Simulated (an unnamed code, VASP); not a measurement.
# Two plane-wave programs on InCu3O3

```
In Cu O
1.0
     6.01031    0.00000    0.00000
    -3.00516    5.20508    0.00000
     0.00000    0.00000    5.73867
In Cu O
2 6 6
Cartesian
  0.0000 0.0000 0.0000
  0.0000 0.0000 2.8693
  -1.5026 2.6025 0.0000
  -1.5026 2.6025 2.8693
  1.5026 2.6025 0.0000
  1.5026 2.6025 2.8693
  3.0052 0.0000 0.0000
  3.0052 0.0000 2.8693
  -2.1351 3.6982 4.3040
  -0.8700 1.5069 1.4347
  0.8700 1.5069 4.3040
  2.1351 3.6982 1.4347
  4.2703 0.0000 4.3040
  1.7400 0.0000 1.4347
```

Alike in both runs: functional PBE; k mesh 2 × 2 × 2; occupations gaussian, width 0.15 eV; collinear spin.

The unnamed code relaxed the structure, and its values are those at the end. VASP's run is a single point on that final structure, the one shown.

```csv
,VASP,unnamed code
version,VASP 6.6.1,unnamed code
potentials or method,"VASP PAW PBE potentials, release 64 (In_d, Cu, O)","scalar-relativistic, plane waves, PAW"
plane-wave cutoff (eV),520,420
valence electrons in the cell,128,176
```

|  | VASP | unnamed code | unnamed code less VASP |
| --- | --- | --- | --- |
| gap on the k mesh at the Fermi level (eV) | none | none | - |
| pressure (GPa) | 0.8 | 0.3 | -0.49 |
| rms of the force components (eV/Å) | 0.029 | 0.006 | -0.0237 |
| net moment per atom (μB) | 0.00 | 0.00 | 0.000 |

A gap of «none» marks a metal or a gap that the smearing closes. VASP's potentials hold 128 valence electrons a cell and the unnamed code's 176, so a difference there can come from the potentials and not from the codes. The unnamed code's warnings: seeded moment not kept.

The k mesh is coarse, so the values compare programs but aren't converged.

How long it took:

|  | unnamed code | VASP |
| --- | --- | --- |
| wall time | 58 s | not given |
| run on | 1 thread | 1 core |
| processor | Intel Xeon Platinum 8259CL (Skylake/Cascade Lake) | Intel Xeon 6975P-C (Granite Rapids) |
| launch command | `dft run input.yaml --threads 1 --pin off --max-ram 2560MiB --backend cpu --events-out ev --progress --plain --runs-dir out` | `mpirun -np 1 vasp_std > vasp.out` |

Each run was timed once on a shared host, so it is rough. The unnamed code's time covers its whole relaxation, of 5 steps. The unnamed code was a development build. These times show the scale of the cost.
